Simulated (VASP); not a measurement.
Runs of VASP 6.6.1 on V. Symmetry: Im-3m, No. 229, cubic system. Conventional cell: a = 3.029 Å, b = 3.029 Å, c = 3.029 Å, α = 90.00°, β = 90.00°, γ = 90.00°. V (site symmetry m-3m) has 14 V at 2.62 to 3.03 Å within 3.5 Å. 

| spin | k mesh | gap on the mesh (eV) | pressure (GPa) |
| --- | --- | --- | --- |
| off | 14 × 14 × 14 | none | -5.4 |
| off | 16 × 16 × 16 | none | (a) |
| collinear, ferromagnetic start | 8 × 8 × 8 | none | -6.4 |
| off | 6 × 6 × 6 | none | -3.4 |

Alike in all rows: task single point; level PBE; potentials or basis VASP PAW PBE potentials, release 64 (V_sv); cell as given; cutoff (eV) 500; smearing gaussian 0.1 eV.

Question: Fill in the values left out.

Answer: (a) -5.1.

Caveats: some runs use coarse meshes; the cell stands under tension (at least some runs); the moments typed at the start vanished in this run (at least some runs).

A gap of «none» marks levels without a gap at the run's occupations.

Time and hardware: 4 timed runs behind this (PBE single point) took 4.9 to 31 s of wall time each, on one MPI rank of Intel Xeon (Emerald Rapids) or Intel Xeon 8481C. Launch command: `mpirun -np 1 vasp_std > vasp.out`. The hosts were shared, so the times are rough.
